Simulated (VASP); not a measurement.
# Ta (Im-3m) in VASP: single point with LDA

Aim: the single point of Ta with LDA.

Everything below comes from runs of VASP 6.6.1. Logs are shortened: lines on timing, memory, paths and dates and some standing lists are left out, and cuts for length are marked.

## Step 1: The cell of the first run

Symmetry: Im-3m, No. 229, cubic system. Conventional cell: a = 3.290 Å, b = 3.290 Å, c = 3.290 Å, α = 90.00°, β = 90.00°, γ = 90.00°. Ta (site symmetry m-3m) has 14 Ta at 2.85 to 3.29 Å within 3.8 Å.

## Step 2: Single point, LDA

Contents of INCAR:

```
SYSTEM = Ta
PREC = Accurate ; ENCUT = 500
EDIFF = 1E-6 ; ISMEAR = 0
SIGMA = 0.2 ; LREAL = .False.
LASPH = .True. ; NELM = 120
ALGO = Normal ; ISIF = 2
LWAVE = .False. ; LCHARG = .False.
NBANDS = 12 ; GGA_COMPAT = .False.
```

Contents of KPOINTS:

```
regular mesh
0
Gamma
  18 18 18
  0 0 0
```

Contents of POSCAR:

```
Ta
1.0
   -1.6450000000      1.6450000000      1.6450000000
    1.6450000000     -1.6450000000      1.6450000000
    1.6450000000      1.6450000000     -1.6450000000
Ta
1
Direct
    0.0000000000      0.0000000000      0.0000000000
```

Potentials or basis: VASP PAW LDA potentials, release 64 (Ta_pv).

Launch:

```sh
> cat potpaw_LDA.64/Ta_pv/POTCAR > POTCAR
> mpirun -np 1 vasp_std > vasp.out
```

OUTCAR:

```text
SYSTEM = Ta
   PREC = Accurate
   ENCUT = 500
   EDIFF = 1E-6
   ISMEAR = 0
   LREAL = .False.
   LASPH = .True.
   NELM = 120
   ISIF = 2

 ion  position               nearest neighbor table
   1  0.000  0.000  0.000-

  LATTYP: Found a body centered cubic cell.
 ALAT       =     3.2900000000

  Lattice vectors:

 A1 = (  -1.6450000000,   1.6450000000,   1.6450000000)
 A2 = (   1.6450000000,  -1.6450000000,   1.6450000000)
 A3 = (   1.6450000000,   1.6450000000,  -1.6450000000)

Analysis of symmetry for initial positions (statically):
=====================================================================
 Subroutine PRICEL returns:
 Original cell was already a primitive cell.

 Routine SETGRP: Setting up the symmetry group for a
 body centered cubic supercell.

 Subroutine GETGRP returns: Found 48 space group operations
 (whereof 48 operations were pure point group operations)
 out of a pool of 48 trial point group operations.

The static configuration has the point symmetry O_h .

Analysis of symmetry for dynamics (positions and initial velocities):
=====================================================================
 Subroutine PRICEL returns:
 Original cell was already a primitive cell.

 Routine SETGRP: Setting up the symmetry group for a
 body centered cubic supercell.

 Subroutine GETGRP returns: Found 48 space group operations
 (whereof 48 operations were pure point group operations)
 out of a pool of 48 trial point group operations.

The dynamic configuration has the point symmetry O_h .

 Subroutine INISYM returns: Found 48 space group operations
 (whereof 48 operations are pure point group operations),
 and found     1 'primitive' translations

----------------------------------------------------------------------------------------

                                     Primitive cell

  volume of cell :      17.8056

  direct lattice vectors                    reciprocal lattice vectors
    -1.645000000  1.645000000  1.645000000     0.000000000  0.303951368  0.303951368
     1.645000000 -1.645000000  1.645000000     0.303951368  0.000000000  0.303951368
     1.645000000  1.645000000 -1.645000000     0.303951368  0.303951368  0.000000000

  length of vectors
     2.849223578  2.849223578  2.849223578     0.429852147  0.429852147  0.429852147

  position of ions in fractional coordinates (direct lattice)
     0.000000000  0.000000000  0.000000000

  ion indices of the primitive-cell ions
   primitive index   ion index
                 1           1
[... 80 lines left out ...]
   POTIM  = 0.5000    time-step for ionic-motion
   TEBEG  =    0.0;   TEEND  =   0.0 temperature during run
   PSTRESS=    0.0 pullay stress
   NELECT =      11.0000    total number of electrons
   NUPDOWN=      -1.0000    fix difference up-down
   EMIN   =  10.00;   EMAX   =-10.00  energy-range for DOS
   EFERMI =   0.00;   METHOD = LEGACY
   ISMEAR =     0;   SIGMA  =   0.20  broadening in eV -4-tet -1-fermi 0-gaus
   EFERMI_NEDOS =   21; number of points for ismear=-14 and -15
   IALGO  =     38    algorithm
   IMIX   =      4    mixing-type and parameters
     AMIX     =   0.40;   BMIX     =  1.00
     AMIX_MAG =   1.60;   BMIX_MAG =  1.00
  volume/ion in A,a.u.               =      17.81       120.16
  Fermi-wavevector in a.u.,A,eV,Ry     =   1.394290  2.634826 26.450338  1.944045
  Thomas-Fermi vector in A             =   2.517854
   LORBIT       =      0    0 simple, 1 ext, 2 COOP (PROOUT), +10 PAW based schemes
   GGA     = CA    functional components
   LHFCALC =     F    Hartree Fock is set to
   AEXX    =    0.0000 exact exchange contribution
   IVDW    =     0    specifies the selected vdW correction
   LEPSILON=     F    determine dielectric tensor
   LRPA    =     F    only Hartree local field effects (RPA)
 non-spin polarized calculation
 Gauss-broadening in eV      SIGMA  =   0.20
  energy-cutoff  :      500.00
  volume of cell :       17.81
 maximum number of plane-waves:       468
 NGX is ok and might be reduce to    24

 number of electron      11.0000002 magnetization

 Free energy of the ion-electron system (eV)
  ---------------------------------------------------
  ext. energy  EPLUGINS =         0.00000000
  ---------------------------------------------------
  free energy    TOTEN  =       -12.83158776 eV

  energy without entropy =      -12.80635978  energy(sigma->0) =      -12.81897377

 E-fermi :   5.5036     XC(G=0): -12.8541

 val. band max:        5.4950621348   @ k =  -0.2778   0.3889   0.1111
 cond. band min:       5.5041763561   @ k =   0.2222   0.0000   0.0000
 fundamental gap:      0.0091142213
 Fermi energy:         5.5035904931

 k-point     1 :       0.0000    0.0000    0.0000
  band No.  band energies     occupation
      1     -27.3570      2.00000
      2     -27.3570      2.00000
      3     -27.3570      2.00000
      4      -2.3907      2.00000
      5       6.1665      0.00000
      6       6.1665      0.00000
      7       6.1665      0.00000
      8       9.4646      0.00000
      9       9.4646      0.00000
     10      19.2258      0.00000
     11      20.6245      0.00000
     12      20.6245      0.00000
[... 331 lines left out ...]
 k-point    24 :       0.3889    0.1111    0.0000
  band No.  band energies     occupation
      1     -28.5228      2.00000
      2     -27.7921      2.00000
      3     -27.4200      2.00000
      4       1.4797      2.00000
      5       4.0075      2.00000
      6       6.2810      0.00000
      7       9.2267      0.00000
      8      10.5351      0.00000
      9      13.4762      0.00000
     10      17.1333      0.00000
     11      18.6436      0.00000
     12      19.2380      0.00000

 [... further k-points ...]

------------------------ aborting loop because EDIFF is reached ----------------------------------------

  FORCE on cell =-STRESS in cart. coord.  units (eV):
  Direction    XX          YY          ZZ          XY          YZ          ZX
  --------------------------------------------------------------------------------------
  -------------------------------------------------------------------------------------
  Total       -0.6854270     -0.6854270     -0.6854270     -0.0000000      0.0000000     -0.0000000
  in kB      -61.6756970    -61.6756970    -61.6756970     -0.0000000      0.0000000     -0.0000000
  external PRESSURE =     -61.6756970 kB  Pullay stress =       0.0000000 kB

 VOLUME and BASIS-vectors are now :
 -----------------------------------------------------------------------------
  energy-cutoff  :      500.00
  volume of cell :       17.81
      direct lattice vectors                 reciprocal lattice vectors
    -1.645000000  1.645000000  1.645000000     0.000000000  0.303951368  0.303951368
     1.645000000 -1.645000000  1.645000000     0.303951368  0.000000000  0.303951368
     1.645000000  1.645000000 -1.645000000     0.303951368  0.303951368  0.000000000

 POSITION                                       TOTAL-FORCE (eV/Angst)
 -----------------------------------------------------------------------------------
      0.00000      0.00000      0.00000         0.000000      0.000000     -0.000000
 -----------------------------------------------------------------------------------
    total drift:                                0.000000      0.000000      0.000000

  FREE ENERGIE OF THE ION-ELECTRON SYSTEM (eV)
  ---------------------------------------------------
  free  energy   TOTEN  =       -12.8315877645 eV

  energy  without entropy=      -12.8063597781  energy(sigma->0) =      -12.81897377
```

OSZICAR:

```text
N       E                     dE             d eps       ncg     rms          rms(c)
DAV:   1     0.600788220614E+02    0.60079E+02   -0.60064E+03  4688   0.854E+02
DAV:   2    -0.123295903568E+02   -0.72408E+02   -0.70599E+02  5248   0.241E+02
DAV:   3    -0.133169503309E+02   -0.98736E+00   -0.98121E+00  5524   0.269E+01
DAV:   4    -0.133193875701E+02   -0.24372E-02   -0.24369E-02  5124   0.150E+00
DAV:   5    -0.133193949944E+02   -0.74242E-05   -0.74237E-05  5528   0.785E-02    0.137E+01
DAV:   6    -0.129444013884E+02    0.37499E+00   -0.30160E-01  5372   0.560E+00    0.655E+00
DAV:   7    -0.128337060920E+02    0.11070E+00   -0.23517E-01  5388   0.461E+00    0.353E-01
DAV:   8    -0.128316236074E+02    0.20825E-02   -0.42840E-03  4952   0.678E-01    0.954E-02
DAV:   9    -0.128315884814E+02    0.35126E-04   -0.89370E-05  5372   0.982E-02    0.243E-02
DAV:  10    -0.128315877645E+02    0.71682E-06   -0.37040E-06  5076   0.203E-02
   1 F= -.12831588E+02 E0= -.12818974E+02  d E =-.252280E-01
```

stdout:

```text
POSCAR found type information on POSCAR Ta
 POSCAR found :  1 types and       1 ions
 scaLAPACK will be used
 LDA part: xc-table for (Slater(with rela. corr.)+CA(PZ))
 , standard interpolation
 POSCAR, INCAR and KPOINTS ok, starting setup
 FFT: planning ... GRIDC
 FFT: planning ... GRID_SOFT
 FFT: planning ... GRID
 WAVECAR not read
 entering main loop
```

It took 13 s on 1 thread of Intel Xeon 8481C, shared host; peak memory 0.16 GiB.

What came out:

```yaml
Free_energy: -12.8316 eV
Pressure: -6.2 GPa
Band_gap_on_the_k_mesh: zero (an odd number of electrons rules out a gap without spin polarisation)
```

Caveat: the cell stands under tension; spin-orbit coupling is left out, which moves the levels of the heavy elements.
